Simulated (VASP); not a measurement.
Here is a VASP 6.6.1 calculation.

Contents of INCAR:

```
ALGO     = Normal         # electronic algorithm
DIPOL    = 0.5 0.5 0.500
EDIFF    = 1E-7           # SCF threshold, eV
ENCUT    = 520            # plane-wave cutoff, eV
GGA      = PE             # functional
IDIPOL   = 3            
ISIF     = 2              # what is computed and relaxed
ISMEAR   = 0              # smearing method
LASPH    = True           # aspherical terms in the spheres
LCHARG   = False          # write CHGCAR
LDIPOL   = True         
LREAL    = Auto         
LWAVE    = False          # write WAVECAR
NBANDS   = 96             # bands
NELM     = 100            # most SCF steps
PREC     = Accurate       # precision mode
SIGMA    = 0.03           # smearing width, eV
```

File KPOINTS:

```
k-points
0
Gamma
  6 4 1
```

Contents of POSCAR:

```
CdSe
1.0
    4.3815181346      0.0000000000      0.0000000000
    0.0000000000      6.1964023198      0.0000000000
    0.0000000000      0.0000000000     31.5260668499
Cd Se
9 9
Direct
    0.0000000000      0.0000000000      0.2220384812
    0.5000000000      0.5000000000      0.2915296664
    0.0000000000      0.0000000000      0.3610208516
    0.5000000000      0.5000000000      0.4305088148
    0.0000000000      0.0000000000      0.5000000000
    0.5000000000      0.5000000000      0.5694911852
    0.0000000000      0.0000000000      0.6389823705
    0.5000000000      0.5000000000      0.7084703336
    0.0000000000      0.0000000000      0.7779615188
    0.5000000000      0.2500000000      0.2220384812
    0.0000000000      0.7500000000      0.2915296664
    0.5000000000      0.2500000000      0.3610208516
    0.0000000000      0.7500000000      0.4305088148
    0.5000000000      0.2500000000      0.5000000000
    0.0000000000      0.7500000000      0.5694911852
    0.5000000000      0.2500000000      0.6389823705
    0.0000000000      0.7500000000      0.7084703336
    0.5000000000      0.2500000000      0.7779615188
```

Potentials or basis: VASP PAW PBE potentials, release 64 (Cd, Se).

Launch:

```sh
$ cat potpaw_PBE.64/Cd/POTCAR potpaw_PBE.64/Se/POTCAR > POTCAR
$ mpirun -np 1 vasp_std > vasp.out
```

Question: Estimate the largest force.

Answer: 1.134 eV/Å.

Question: What does it give for the band gap on the k mesh?

Answer: 0.67 eV, direct.

Forces in eV/Å, atoms in the order of the input:
```
Cd   0.000  0.829  0.773
Cd   0.000 -0.195 -0.035
Cd   0.000  0.106  0.049
Cd   0.000 -0.037 -0.011
Cd   0.000  0.026  0.000
Cd   0.000 -0.037  0.011
Cd   0.000  0.106 -0.049
Cd   0.000 -0.195  0.035
Cd   0.000  0.829 -0.773
Se   0.000 -0.433 -0.653
Se   0.000 -0.255 -0.232
Se   0.000 -0.021  0.079
Se   0.000 -0.006 -0.021
Se   0.000  0.001  0.000
Se   0.000 -0.006  0.021
Se   0.000 -0.021 -0.079
Se   0.000 -0.255  0.232
Se   0.000 -0.433  0.653
```

The PBE single point behind this (18 atoms in its input) took 23 min of wall time on one MPI rank of AMD EPYC 9R45 (Zen 5). The host was shared with other jobs.
